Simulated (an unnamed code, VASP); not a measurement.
**CdC2 in VASP and in the unnamed code**

```
CELL_PARAMETERS angstrom
-1.78333 1.78333 2.95219
1.78333 -1.78333 2.95219
1.78333 1.78333 -2.95219
ATOMIC_POSITIONS crystal
Cd 0.00000 0.00000 0.00000
C 0.59789 0.59789 0.00000
C 0.40211 0.40211 0.00000
```

Alike in both runs: task relaxation of cell and atoms; functional LDA; k mesh 8 × 8 × 8; occupations gaussian, width 0.1 eV; no spin polarisation.

|  | VASP | unnamed code |
| --- | --- | --- |
| version | VASP 6.6.1 | unnamed code |
| potentials or method | VASP PAW LDA potentials, release 64 (Cd_sv_GW, C), cutoff 600 eV | scalar-relativistic, plane waves, PAW |
| valence electrons in the cell | 28 | 28 |

|  | VASP | unnamed code | unnamed code less VASP |
| --- | --- | --- | --- |
| gap on the k mesh at the Fermi level, each at its own relaxed structure (eV) | 3.20 | 3.25 | +0.044 |
| relaxed volume (Å³/atom) | 14.49 | 15.01 | +0.514 |
| relaxed cell length with the largest relative difference (Å) | 3.920 | 3.951 | +0.0317 |

LDA's correlation is that of Perdew and Zunger in VASP and of Perdew and Wang (1992) in the unnamed code.

Noted on VASP's run: the volume moved by over 15 %.
